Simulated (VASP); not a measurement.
# KSiRu in VASP: single point with PBE

Aim: the single point of KSiRu with PBE.

All numbers are computed with VASP 6.6.1; they aren't measurements. Logs are shortened: lines on timing, memory, paths and dates and some standing lists are left out, and cuts for length are marked.

### Step 1. The cell of the first run

The cell holds a sheet with vacuum, 3 atoms: a = 4.552 Å, b = 4.552 Å, c = 28.683 Å, α = 90.00°, β = 90.00°, γ = 90.00°.

### Step 2. Single point, PBE

File INCAR:

```
SYSTEM = KSiRu
ALGO = Normal ; DIPOL = 0.5 0.5 0.299
EDIFF = 1E-6 ; ENCUT = 420
GGA = PE ; GGA_COMPAT = .FALSE.
IDIPOL = 3 ; ISIF = 2
ISMEAR = 0 ; LASPH = .TRUE.
LCHARG = .TRUE. ; LDIPOL = .TRUE.
LELF = .TRUE. ; LREAL = .FALSE.
LVACPOTAV = .TRUE. ; LVHAR = .TRUE.
LWAVE = .FALSE. ; NBANDS = 22
NELM = 120 ; NELMDL = -8
PREC = Accurate ; SIGMA = 0.1
```

File KPOINTS:

```
k-points
0
G
  10 10 1
  0 0 0
```

File POSCAR:

```
KSiRu
1.0
    4.5522089230      0.0000000000      0.0000000000
    0.0000000000      4.5522089230      0.0000000000
    0.0000000000      0.0000000000     28.6831480000
K Si Ru
1 1 1
Direct
    0.0000000000      0.0000000000      0.2925517669
    0.5000000000      0.5000000000      0.3384105009
    0.5000000000      0.5000000000      0.2653828607
```

Potentials or basis: VASP PAW PBE potentials, release 64 (K_sv, Si, Ru_sv).

The run is started by

```console
> cat potpaw_PBE.64/K_sv/POTCAR potpaw_PBE.64/Si/POTCAR potpaw_PBE.64/Ru_sv/POTCAR > POTCAR
> mpirun -np 1 vasp_std > vasp.out
```

OUTCAR:

```text
SYSTEM = KSiRu
   EDIFF = 1E-6
   ENCUT = 420
   GGA = PE
   ISIF = 2
   ISMEAR = 0
   LASPH = .TRUE.
   LREAL = .FALSE.
   NELM = 120
   NELMDL = -8
   PREC = Accurate

 ion  position               nearest neighbor table
   1  0.000  0.000  0.293-   2 3.48   2 3.48   2 3.48   2 3.48
   2  0.500  0.500  0.338-   3 2.09   1 3.48   1 3.48   1 3.48   1 3.48
   3  0.500  0.500  0.265-   2 2.09

  LATTYP: Found a simple tetragonal cell.
 ALAT       =     4.5522089230
 C/A-ratio  =     6.3009296114

  Lattice vectors:

 A1 = (   4.5522089230,   0.0000000000,   0.0000000000)
 A2 = (   0.0000000000,   4.5522089230,   0.0000000000)
 A3 = (   0.0000000000,   0.0000000000,  28.6831480000)

Analysis of symmetry for initial positions (statically):
=====================================================================
 Subroutine PRICEL returns:
 Original cell was already a primitive cell.

 Routine SETGRP: Setting up the symmetry group for a
 simple tetragonal supercell.

 Subroutine GETGRP returns: Found  8 space group operations
 (whereof  8 operations were pure point group operations)
 out of a pool of 16 trial point group operations.

The static configuration has the point symmetry C_4v.

Analysis of symmetry for dynamics (positions and initial velocities):
=====================================================================
 Subroutine PRICEL returns:
 Original cell was already a primitive cell.

 Routine SETGRP: Setting up the symmetry group for a
 simple tetragonal supercell.

 Subroutine GETGRP returns: Found  8 space group operations
 (whereof  8 operations were pure point group operations)
 out of a pool of 16 trial point group operations.

The dynamic configuration has the point symmetry C_4v.

 Subroutine INISYM returns: Found  8 space group operations
 (whereof  8 operations are pure point group operations),
 and found     1 'primitive' translations

----------------------------------------------------------------------------------------

                                     Primitive cell

  volume of cell :     594.3896

  direct lattice vectors                    reciprocal lattice vectors
     4.552208923  0.000000000  0.000000000     0.219673573  0.000000000  0.000000000
[... 80 lines left out ...]
   LSORBIT =      F    spin-orbit coupling
   LASPH  =      T    aspherical Exc in radial PAW
   ENCUT  =  420.0 eV  30.87 Ry    5.56 a.u.   7.61  7.61 47.93*2*pi/ulx,y,z
   NELM   =    120;   NELMIN=  2; NELMDL= -8     # of ELM steps
   EDIFF  = 0.1E-05   stopping-criterion for ELM
   LREAL  =      F    real-space projection
   EDIFFG = 0.1E-04   stopping-criterion for IOM
   NSW    =      0    number of steps for IOM
   IBRION =     -1    ionic relax: 0-MD 1-quasi-New 2-CG
   NFREE  =      0    steps in history (QN), initial steepest desc. (CG)
   ISIF   =      2    stress and relaxation
   ISYM   =      2    0-nonsym 1-usesym 2-fastsym
   POTIM  = 0.5000    time-step for ionic-motion
   TEBEG  =    0.0;   TEEND  =   0.0 temperature during run
   PSTRESS=    0.0 pullay stress
   NELECT =      29.0000    total number of electrons
   NUPDOWN=      -1.0000    fix difference up-down
   EMIN   =  10.00;   EMAX   =-10.00  energy-range for DOS
   EFERMI =   0.00;   METHOD = LEGACY
   ISMEAR =     0;   SIGMA  =   0.10  broadening in eV -4-tet -1-fermi 0-gaus
   EFERMI_NEDOS =   21; number of points for ismear=-14 and -15
   IALGO  =     38    algorithm
   IMIX   =      4    mixing-type and parameters
     AMIX     =   0.40;   BMIX     =  1.00
     AMIX_MAG =   1.60;   BMIX_MAG =  1.00
  volume/ion in A,a.u.               =     198.13      1337.05
  Fermi-wavevector in a.u.,A,eV,Ry     =   0.598206  1.130445  4.868843  0.357850
  Thomas-Fermi vector in A             =   1.649222
   LORBIT       =      0    0 simple, 1 ext, 2 COOP (PROOUT), +10 PAW based schemes
   GGA     = PE    functional components
   LHFCALC =     F    Hartree Fock is set to
   AEXX    =    0.0000 exact exchange contribution
   IVDW    =     0    specifies the selected vdW correction
   LEPSILON=     F    determine dielectric tensor
   LRPA    =     F    only Hartree local field effects (RPA)
 non-spin polarized calculation
 Gauss-broadening in eV      SIGMA  =   0.10
  energy-cutoff  :      420.00
  volume of cell :      594.39
 maximum number of plane-waves:     11671
   NGX = 15   NGY = 15   NGZ = 95

 number of electron      28.9999987 magnetization

 dipolmoment           0.000000      0.000000      0.040138 electrons x Angstroem

 Free energy of the ion-electron system (eV)
  ---------------------------------------------------
  ext. energy  EPLUGINS =         0.00000000
  ---------------------------------------------------
  free energy    TOTEN  =       -10.99880194 eV

  energy without entropy =      -10.98237132  energy(sigma->0) =      -10.99058663

 E-fermi :  -2.9223     XC(G=0):  -1.7705

 val. band max:       -2.9250762915   @ k =   0.4000   0.4000   0.0000
 cond. band min:      -2.9199325709   @ k =   0.4000   0.1000   0.0000
 fundamental gap:      0.0051437206
 Fermi energy:        -2.9222995524

 k-point     1 :       0.0000    0.0000    0.0000
  band No.  band energies     occupation
      1     -74.2343      2.00000
      2     -44.7990      2.00000
      3     -44.0820      2.00000
      4     -44.0820      2.00000
      5     -32.8537      2.00000
      6     -16.4620      2.00000
[... 514 lines left out ...]
     21       1.3700      0.00000
     22       2.6807      0.00000

------------------------ aborting loop because EDIFF is reached ----------------------------------------

  FORCE on cell =-STRESS in cart. coord.  units (eV):
  Direction    XX          YY          ZZ          XY          YZ          ZX
  --------------------------------------------------------------------------------------
  -------------------------------------------------------------------------------------
  Total       -0.1061309     -0.1061309     -0.1041474      0.0000000      0.0000000      0.0000000
  in kB       -0.2860758     -0.2860758     -0.2807293      0.0000000      0.0000000      0.0000000
  external PRESSURE =      -0.2842936 kB  Pullay stress =       0.0000000 kB

 VOLUME and BASIS-vectors are now :
 -----------------------------------------------------------------------------
  energy-cutoff  :      420.00
  volume of cell :      594.39
      direct lattice vectors                 reciprocal lattice vectors
     4.552208923  0.000000000  0.000000000     0.219673573  0.000000000  0.000000000
     0.000000000  4.552208923  0.000000000     0.000000000  0.219673573  0.000000000
     0.000000000  0.000000000 28.683148000     0.000000000  0.000000000  0.034863677

 POSITION                                       TOTAL-FORCE (eV/Angst)
 -----------------------------------------------------------------------------------
      0.00000      0.00000      8.39131         0.000000     -0.000000      0.001653
      2.27610      2.27610      9.70668        -0.000000     -0.000000      0.027029
      2.27610      2.27610      7.61202        -0.000000      0.000000     -0.028683
 -----------------------------------------------------------------------------------
    total drift:                                0.000000      0.000000      0.000299

  FREE ENERGIE OF THE ION-ELECTRON SYSTEM (eV)
  ---------------------------------------------------
  free  energy   TOTEN  =       -10.9988019385 eV

  energy  without entropy=      -10.9823713210  energy(sigma->0) =      -10.99058663

 vacuum level on the upper side and lower side of the slab         1.218         0.867
```

stdout:

```text
POSCAR found type information on POSCAR K SiRu
 POSCAR found :  3 types and       3 ions
 scaLAPACK will be used
 LDA part: xc-table for (Slater+PW92), standard interpolation
 POSCAR, INCAR and KPOINTS ok, starting setup
 FFT: planning ... GRIDC
 FFT: planning ... GRID_SOFT
 FFT: planning ... GRID
 WAVECAR not read
 entering main loop
 -----------------------------------------------------------------------------
|                                                                             |
|           W    W    AA    RRRRR   N    N  II  N    N   GGGG   !!!           |
|           W    W   A  A   R    R  NN   N  II  NN   N  G    G  !!!           |
|           W    W  A    A  R    R  N N  N  II  N N  N  G       !!!           |
|           W WW W  AAAAAA  RRRRR   N  N N  II  N  N N  G  GGG   !            |
|           WW  WW  A    A  R   R   N   NN  II  N   NN  G    G                |
|           W    W  A    A  R    R  N    N  II  N    N   GGGG   !!!           |
|                                                                             |
|     Did not find any points to average over, which means that no vacuum     |
|     field-free region was found. Please increase the size of  your cell     |
|     in the dimension of the dipole correction to obtain accurate            |
|     workfunction values.                                                    |
|                                                                             |
 -----------------------------------------------------------------------------
```

Wall time 6 min (1 thread of AMD EPYC 7R43 (Zen 3), shared host); peak memory 0.52 GiB.

What came out:

| Item | Value |
| --- | --- |
| Free energy | -10.9988 eV |
| Largest force | 0.029 eV/Å |
| Band gap on the k mesh | zero (an odd number of electrons rules out a gap without spin polarisation) |

Forces on the atoms (eV/Å):
```
K    0.000  0.000  0.002
Si   0.000  0.000  0.027
Ru   0.000  0.000 -0.029
```
